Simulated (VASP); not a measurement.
Runs of VASP 6.6.1 on YTl. The structure is that of space group Pm-3m (No. 221), or close to it. The cells are those of the table. 

```csv
cell,gap on the mesh (eV),pressure (GPa)
"a = 3.895 Å, 2 atoms",none,-4.6
"a = 3.700 Å, 2 atoms",none,4.5
"a = 3.751 Å, 2 atoms",none,(a)
"a = 3.595 Å, 2 atoms",none,13.2
```

Alike in all rows: task single point; level r2SCAN; potentials or basis VASP PAW PBE potentials, release 64 (Y_sv, Tl_d); no spin polarisation; k mesh 8 × 8 × 8; cutoff (eV) 550; smearing fermi-dirac 0.1 eV.

Q: Estimate the missing entries.

A: (a) 1.4.

Caveats: the PAW data sets were made with another functional, which shifts forces and pressure a little; spin-orbit coupling is left out, which moves the levels of the heavy elements; the cell stands under pressure (at least some runs); the cell stands under tension (at least some runs).

A k mesh can miss the band edges, and the runs leave out spin-orbit coupling on Tl, Y.

A gap of «none» marks levels without a gap at the run's occupations.

Time and hardware: 4 timed runs behind this (r2SCAN single point; inputs of 2 atoms) took 89 s to 3.6 min of wall time each, on one MPI rank of Intel Xeon (Emerald Rapids) or Intel Xeon 8481C. Launch command: `mpirun -np 1 vasp_std > vasp.out`. The hosts were shared, so the times are rough.
